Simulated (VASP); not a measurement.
WSe2: single point with PBEsol+D4

The system is WSe2, a slab with vacuum.

```
Se W
1.0
     3.29362    0.00000    0.00000
    -1.64681    2.85236    0.00000
     0.00000    0.00000   24.42000
Se W
2 1
Direct
  0.66667 0.33333 0.31707
  0.66667 0.33333 0.45306
  0.33333 0.66667 0.38517
```

- Program: VASP 6.6.1
- Task: single point
- Functional: PBEsol
- Dispersion: D4
- Potentials or basis: VASP PAW PBE potentials, release 64 (Se, W_sv)
- Cutoff: 400 eV
- k mesh: 12 × 12 × 1
- Occupations: gaussian, width 0.04 eV
- Spin: no spin polarisation
- Dipole correction: yes
- Further INCAR settings: ALGO = Normal; EDIFF = 1e-06; NBANDS = 20; NELMDL = -8

The largest force is 0.115 eV/Å, the band gap on the k mesh is 1.59 eV and the dispersion energy per atom is -0.190 eV.

Forces on the atoms (eV/Å):
```
Se   0.000  0.000 -0.036
Se   0.000  0.000  0.115
W    0.000  0.000 -0.079
```

Levels at points of the mesh, in eV from the valence-band top:
```
           k point  band 11  band 12  band 13  band 14  band 15  band 16
(0.00, 0.00, 0.00)    -1.25    -1.25    -0.31     3.01     3.01     3.23
(0.50, 0.00, 0.00)    -2.10    -0.99    -0.92     2.44     2.81     3.76
```

Wall time 110 s on 1 thread of Intel Xeon 8481C (shared host), peak memory 0.3 GiB.

Caveat: the PAW data sets were made with another functional, which shifts forces and pressure a little; spin-orbit coupling is left out, which moves the levels of the heavy elements.
